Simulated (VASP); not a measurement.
# Al (P1) in VASP: single point with PBE

Aim: the single point of Al with PBE.

All numbers are computed with VASP 6.6.1; they aren't measurements. Logs are shortened: lines on timing, memory, paths and dates and some standing lists are left out, and cuts for length are marked.

## Step 1: The cell of the first run

The typed cell holds 16 atoms: a = 8.080 Å, b = 8.080 Å, c = 4.040 Å, α = 90.00°, β = 90.00°, γ = 90.00°.

## Step 2: Single point, PBE

INCAR

```
SYSTEM = Al
PREC = Accurate ; ENCUT = 500
EDIFF = 1E-6 ; ISMEAR = -1
SIGMA = 0.1 ; LREAL = .FALSE.
LASPH = .TRUE. ; NELM = 120
ALGO = Normal ; ISIF = 2
LWAVE = .FALSE. ; LCHARG = .TRUE.
GGA = PE ; LELF = .TRUE.
LVHAR = .TRUE. ; NBANDS = 38
GGA_COMPAT = .FALSE.
```

KPOINTS

```
regular mesh
0
G
  2 2 3
  0 0 0
```

POSCAR

```
Al
1.0
    8.0800000000      0.0000000000      0.0000000000
    0.0000000000      8.0800000000      0.0000000000
    0.0000000000      0.0000000000      4.0400000000
Al
16
Direct
    0.9941352995      0.0010876507      0.0282158166
    0.0041235081      0.2399128310      0.5027842825
    0.2443511296      0.0035512861      0.4783576005
    0.2509434688      0.2542122407      0.0268733577
    0.0015139367      0.5063087631      0.9801110829
    0.0162652054      0.7378232989      0.5196531055
    0.2465877977      0.4957090870      0.4928629348
    0.2439812138      0.7553155524      0.0011864691
    0.5103972749      0.9884788602      0.0028166227
    0.4923046929      0.2583303092      0.4705880385
    0.7464827278      0.0040201778      0.4802459125
    0.7566078600      0.2537804839      0.0182063084
    0.5064095287      0.4949532084      0.9907065584
    0.4975521625      0.7581176432      0.5158308252
    0.7436941999      0.4977925319      0.4907061445
    0.7446499937      0.7506060756      0.0008549403
```

Potentials or basis: VASP PAW PBE potentials, release 64 (Al).

Command:

```sh
$ cat potpaw_PBE.64/Al/POTCAR > POTCAR
$ mpirun -np 1 vasp_std > vasp.out
```

OUTCAR:

```text
SYSTEM = Al
   PREC = Accurate
   ENCUT = 500
   EDIFF = 1E-6
   ISMEAR = -1
   LREAL = .FALSE.
   LASPH = .TRUE.
   NELM = 120
   ISIF = 2
   GGA = PE

 ion  position               nearest neighbor table
   1  0.994  0.001  0.028-  11 2.71   3 2.72   2 2.72  12 2.80   8 2.83  16 2.86   2 2.87   4 2.91
                             6 2.92   6 2.96  11 2.98   3 3.00
   2  0.004  0.240  0.503-   1 2.72   3 2.72   4 2.77  12 2.80  11 2.82   7 2.85   1 2.87  12 2.89
                             5 2.89   4 2.91  15 2.96   5 3.02
   3  0.244  0.004  0.478-   1 2.72   2 2.72   4 2.73   8 2.78   6 2.83  14 2.85  10 2.87   9 2.89
                             8 2.91   4 3.00   1 3.00   9 3.02
   4  0.251  0.254  0.027-  10 2.65   7 2.71   3 2.73   2 2.77  13 2.84   5 2.87   7 2.91   2 2.91
                             1 2.91  10 2.98   9 3.00   3 3.00
   5  0.002  0.506  0.980-   6 2.64   7 2.79   8 2.81  12 2.85  16 2.87   7 2.87   4 2.87  15 2.87
                             6 2.87   2 2.89  15 2.93   2 3.02
   6  0.016  0.738  0.520-   5 2.64   8 2.68   7 2.70   8 2.79   3 2.83   5 2.87   1 2.92  16 2.93
                            15 2.94   1 2.96  16 3.04  11 3.07
   7  0.247  0.496  0.493-   6 2.70   4 2.71  10 2.76   5 2.79   2 2.85   5 2.87   8 2.89  13 2.91
                             4 2.91  13 2.92  14 2.94   8 2.94
   8  0.244  0.755  0.001-   6 2.68   3 2.78   6 2.79   5 2.81   1 2.83  14 2.84   9 2.86   7 2.89
                             3 2.91  14 2.92   7 2.94  13 2.99
   9  0.510  0.988  0.003-  16 2.70  14 2.71  11 2.72  14 2.79  11 2.85   8 2.86   3 2.89  10 2.89
                            12 2.93   4 3.00   3 3.02  10 3.07
  10  0.492  0.258  0.471-   4 2.65  13 2.73   7 2.76  15 2.81  12 2.81  13 2.84   3 2.87   9 2.89
                            11 2.91   4 2.98   9 3.07  12 3.08
  11  0.746  0.004  0.480-   1 2.71   9 2.72  12 2.75  16 2.82   2 2.82  14 2.83   9 2.85  10 2.91
                            16 2.94  12 2.97   1 2.98   6 3.07
  12  0.757  0.254  0.018-  15 2.75  11 2.75   2 2.80   1 2.80  13 2.81  10 2.81   5 2.85   2 2.89
                            15 2.91   9 2.93  11 2.97  10 3.08
  13  0.506  0.495  0.991-  10 2.73  15 2.79  15 2.79  12 2.81  16 2.82   4 2.84  10 2.84  14 2.86
                             7 2.91   7 2.92   8 2.99  14 3.00
  14  0.498  0.758  0.516-   9 2.71   9 2.79  16 2.80  11 2.83   8 2.84   3 2.85  13 2.86  16 2.88
                            15 2.90   8 2.92   7 2.94  13 3.00
  15  0.744  0.498  0.491-  12 2.75  13 2.79  13 2.79  10 2.81  16 2.84   5 2.87  14 2.90  16 2.90
                            12 2.91   5 2.93   6 2.94   2 2.96
  16  0.745  0.751  0.001-   9 2.70  14 2.80  11 2.82  13 2.82  15 2.84   1 2.86   5 2.87  14 2.88
                            15 2.90   6 2.93  11 2.94   6 3.04

  LATTYP: Found a simple tetragonal cell.
 ALAT       =     8.0800000000
 C/A-ratio  =     0.5000000000

  Lattice vectors:

 A1 = (   8.0800000000,   0.0000000000,   0.0000000000)
 A2 = (   0.0000000000,   8.0800000000,   0.0000000000)
 A3 = (   0.0000000000,   0.0000000000,   4.0400000000)

Analysis of symmetry for initial positions (statically):
=====================================================================
 Subroutine PRICEL returns:
 Original cell was already a primitive cell.

 Routine SETGRP: Setting up the symmetry group for a
 simple tetragonal supercell.

 Subroutine GETGRP returns: Found  1 space group operations
 (whereof  1 operations were pure point group operations)
 out of a pool of 16 trial point group operations.

The static configuration has the point symmetry C_1 .

Analysis of symmetry for dynamics (positions and initial velocities):
=====================================================================
 Subroutine PRICEL returns:
 Original cell was already a primitive cell.

 Routine SETGRP: Setting up the symmetry group for a
 simple tetragonal supercell.

 Subroutine GETGRP returns: Found  1 space group operations
 (whereof  1 operations were pure point group operations)
 out of a pool of 16 trial point group operations.

The dynamic configuration has the point symmetry C_1 .

 Subroutine INISYM returns: Found  1 space group operations
 (whereof  1 operations are pure point group operations),
 and found     1 'primitive' translations

----------------------------------------------------------------------------------------

                                     Primitive cell

  volume of cell :     263.7571

  direct lattice vectors                    reciprocal lattice vectors
     8.080000000  0.000000000  0.000000000     0.123762376  0.000000000  0.000000000
     0.000000000  8.080000000  0.000000000     0.000000000  0.123762376  0.000000000
     0.000000000  0.000000000  4.040000000     0.000000000  0.000000000  0.247524752
[... 52 lines left out ...]
     0.061881188  0.000000000  0.000000000     0.500000000  0.000000000  0.000000000
     0.000000000  0.061881188  0.000000000     0.000000000  0.500000000  0.000000000
     0.000000000  0.000000000  0.082508251     0.000000000  0.000000000  0.333333333

  Length of vectors
     0.061881188  0.061881188  0.082508251

  Shift w.r.t. Gamma in fractional coordinates (k-lattice)
     0.000000000  0.000000000  0.000000000

 Subroutine IBZKPT returns following result:
 ===========================================

 Found      8 irreducible k-points:

 Following reciprocal coordinates:
            Coordinates               Weight
  0.000000  0.000000  0.000000      1.000000
  0.500000  0.000000  0.000000      1.000000
  0.000000  0.500000  0.000000      1.000000
  0.500000  0.500000  0.000000      1.000000
  0.000000  0.000000  0.333333      2.000000
  0.500000  0.000000  0.333333      2.000000
  0.000000  0.500000  0.333333      2.000000
  0.500000  0.500000  0.333333      2.000000
   k-points           NKPTS =      8   k-points in BZ     NKDIM =      8   number of bands    NBANDS=     38
   number of dos      NEDOS =    301   number of ions     NIONS =     16
   total plane-waves  NPLWV = 108000
   dimension x,y,z NGX =    60 NGY =   60 NGZ =   30
   dimension x,y,z NGXF=   120 NGYF=  120 NGZF=   60
   ions per type =              16
   NGX,Y,Z   is equivalent  to a cutoff of  12.34, 12.34, 12.34 a.u.
   NGXF,Y,Z  is equivalent  to a cutoff of  24.69, 24.69, 24.69 a.u.
 SYSTEM =  Al
   PREC   = accura    normal or accurate (medium, high low for compatibility)
   ISTART =      0    job   : 0-new  1-cont  2-samecut
   ICHARG =      2    charge: 1-file 2-atom 10-const
   ISPIN  =      1    spin polarized calculation?
   LNONCOLLINEAR =      F non collinear calculations
   LSORBIT =      F    spin-orbit coupling
   LASPH  =      T    aspherical Exc in radial PAW
   ENCUT  =  500.0 eV  36.75 Ry    6.06 a.u.  14.73 14.73  7.37*2*pi/ulx,y,z
   NELM   =    120;   NELMIN=  2; NELMDL= -5     # of ELM steps
   EDIFF  = 0.1E-05   stopping-criterion for ELM
   LREAL  =      F    real-space projection
   EDIFFG = 0.1E-04   stopping-criterion for IOM
   NSW    =      0    number of steps for IOM
   IBRION =     -1    ionic relax: 0-MD 1-quasi-New 2-CG
   NFREE  =      0    steps in history (QN), initial steepest desc. (CG)
   ISIF   =      2    stress and relaxation
   ISYM   =      2    0-nonsym 1-usesym 2-fastsym
   POTIM  = 0.5000    time-step for ionic-motion
   TEBEG  =    0.0;   TEEND  =   0.0 temperature during run
   PSTRESS=    0.0 pullay stress
   NELECT =      48.0000    total number of electrons
   NUPDOWN=      -1.0000    fix difference up-down
   EMIN   =  10.00;   EMAX   =-10.00  energy-range for DOS
   EFERMI =   0.00;   METHOD = LEGACY
   ISMEAR =    -1;   SIGMA  =   0.10  broadening in eV -4-tet -1-fermi 0-gaus
   EFERMI_NEDOS =   21; number of points for ismear=-14 and -15
   IALGO  =     38    algorithm
   IMIX   =      4    mixing-type and parameters
     AMIX     =   0.40;   BMIX     =  1.00
     AMIX_MAG =   1.60;   BMIX_MAG =  1.00
  volume/ion in A,a.u.               =      16.48       111.25
  Fermi-wavevector in a.u.,A,eV,Ry     =   0.927728  1.753151 11.710246  0.860679
  Thomas-Fermi vector in A             =   2.053828
   LORBIT       =      0    0 simple, 1 ext, 2 COOP (PROOUT), +10 PAW based schemes
   GGA     = PE    functional components
   LHFCALC =     F    Hartree Fock is set to
   AEXX    =    0.0000 exact exchange contribution
   IVDW    =     0    specifies the selected vdW correction
   LEPSILON=     F    determine dielectric tensor
   LRPA    =     F    only Hartree local field effects (RPA)
 non-spin polarized calculation
  energy-cutoff  :      500.00
  volume of cell :      263.76
 maximum number of plane-waves:      6767
 NGX is ok and might be reduce to    60

 number of electron      48.0000000 magnetization

 Free energy of the ion-electron system (eV)
  ---------------------------------------------------
  ext. energy  EPLUGINS =         0.00000000
  ---------------------------------------------------
  free energy    TOTEN  =       -58.74327756 eV

  energy without entropy =      -58.32056759  energy(sigma->0) =      -58.53192257

 E-fermi :   7.8150     XC(G=0): -10.1930

 val. band max:        7.7805083992   @ k =   0.5000   0.0000   0.0000
 cond. band min:       7.8252377711   @ k =   0.5000   0.0000   0.3333
 fundamental gap:      0.0447293720
 Fermi energy:         7.8149919981

 k-point     1 :       0.0000    0.0000    0.0000
  band No.  band energies     occupation
      1      -3.1542      2.00000
      2      -1.0088      2.00000
      3      -0.9437      2.00000
      4      -0.9080      2.00000
      5      -0.7933      2.00000
      6       1.1821      2.00000
[... 301 lines left out ...]
     35      12.0126      0.00000
     36      12.0289      0.00000
 [bands above 36 left out]

------------------------ aborting loop because EDIFF is reached ----------------------------------------

  FORCE on cell =-STRESS in cart. coord.  units (eV):
  Direction    XX          YY          ZZ          XY          YZ          ZX
  --------------------------------------------------------------------------------------
  -------------------------------------------------------------------------------------
  Total       -0.4004154     -0.2140906      8.4840716     -0.1542454      0.0312352      0.6482795
  in kB       -2.4323009     -1.3004810     51.5360134     -0.9369547      0.1897367      3.9379371
  external PRESSURE =      15.9344105 kB  Pullay stress =       0.0000000 kB

 VOLUME and BASIS-vectors are now :
 -----------------------------------------------------------------------------
  energy-cutoff  :      500.00
  volume of cell :      263.76
      direct lattice vectors                 reciprocal lattice vectors
     8.080000000  0.000000000  0.000000000     0.123762376  0.000000000  0.000000000
     0.000000000  8.080000000  0.000000000     0.000000000  0.123762376  0.000000000
     0.000000000  0.000000000  4.040000000     0.000000000  0.000000000  0.247524752

 POSITION                                       TOTAL-FORCE (eV/Angst)
 -----------------------------------------------------------------------------------
      8.03261      0.00879      0.11399         0.185214     -0.229389     -0.691160
      0.03332      1.93850      2.03125        -0.109155      0.427256      0.394355
      1.97436      0.02869      1.93256         0.243643     -0.169718      0.638916
      2.02762      2.05403      0.10857        -0.233553     -0.116227     -0.935556
      0.01223      4.09097      3.95965        -0.032855     -0.417966      0.498794
      0.13142      5.96161      2.09940        -0.577877      0.547896     -0.513293
[... 8 lines left out ...]
      6.00905      4.02216      1.98245         0.212865      0.115988      0.099855
      6.01677      6.06490      0.00345         0.277799     -0.125052      0.063871
 -----------------------------------------------------------------------------------
    total drift:                               -0.000016      0.000018     -0.000010

  FREE ENERGIE OF THE ION-ELECTRON SYSTEM (eV)
  ---------------------------------------------------
  free  energy   TOTEN  =       -58.7432775608 eV

  energy  without entropy=      -58.3205675869  energy(sigma->0) =      -58.53192257
```

Run time: 72 s. Hardware: 1 thread of Intel Xeon 8481C, shared host; peak memory 0.32 GiB.

What came out:

| Quantity | Value |
| --- | --- |
| Free energy | -58.7433 eV |
| Pressure | 1.6 GPa |
| Largest force | 0.971 eV/Å |
| Band gap on the k mesh | zero (bands 24 and 25 overlap by 0.43 eV) |

Forces on the atoms (eV/Å):
```
Al   0.185 -0.229 -0.691
Al  -0.109  0.427  0.394
Al   0.244 -0.170  0.639
Al  -0.234 -0.116 -0.936
Al  -0.033 -0.418  0.499
Al  -0.578  0.548 -0.513
Al   0.135  0.122  0.099
Al   0.263 -0.093  0.147
Al  -0.377  0.566 -0.264
Al   0.408 -0.358  0.748
Al  -0.007 -0.143  0.666
Al  -0.195 -0.036 -0.580
Al  -0.217  0.208 -0.071
Al   0.024 -0.300 -0.302
Al   0.213  0.116  0.100
Al   0.278 -0.125  0.064
```

Caveat: the k points lie up to 0.52 Å⁻¹ apart.

The gap in the log of VASP goes by the Fermi energy; the results here count the filled bands.